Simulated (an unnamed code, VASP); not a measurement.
**Cd3In3O2 in VASP and in the unnamed code**

```
CELL_PARAMETERS angstrom
4.03076 0.00000 0.00000
0.00000 4.03076 0.00000
0.00000 0.00000 11.00355
ATOMIC_POSITIONS crystal
Cd 0.50000 0.00000 0.26763
Cd 0.50000 0.50000 0.50000
Cd 0.00000 0.50000 0.73237
In 0.50000 0.00000 0.90717
In 0.00000 0.50000 0.09283
In 0.00000 0.00000 0.50000
O 0.00000 0.00000 0.00000
O 0.50000 0.50000 0.00000
```

Alike in both runs: functional PBE; k mesh 8 × 8 × 4; occupations gaussian, width 0.1 eV; no spin polarisation.

The unnamed code relaxed the structure, and its values are those at the end. VASP's run is a single point on that final structure, the one shown.

```csv
,VASP,unnamed code
version,VASP 6.6.1,unnamed code
potentials or method,"VASP PAW PBE potentials, release 64 (Cd, In_d, O)","scalar-relativistic, plane waves, PAW"
plane-wave cutoff (eV),520,420
valence electrons in the cell,87,111
```

VASP gave:

| Quantity | Value |
| --- | --- |
| gap on the k mesh at the Fermi level (eV) | none |
| pressure (GPa) | 0.1 |
| rms of the force components (eV/Å) | 0.010 |

Problem. Estimate the unnamed code's values.

Solution. gap on the k mesh at the Fermi level (eV): none; pressure (GPa): 0.0; rms of the force components (eV/Å): 0.001.

A gap of «none» marks a metal or a gap that the smearing closes. VASP's potentials hold 87 valence electrons a cell and the unnamed code's 111, so a difference there can come from the potentials and not from the codes.

Time and hardware:

- unnamed code: 220 s of wall time on 1 thread of an Intel Xeon 6975P-C (Granite Rapids), started by `dft run input.yaml --threads 1 --pin off --max-ram 2560MiB --backend cpu --events-out ev --progress --plain --runs-dir out`.

Each run was timed once on a shared host, so it is rough. The unnamed code's time covers its whole relaxation, of 8 steps. The unnamed code was a development build. These times show the scale of the cost.
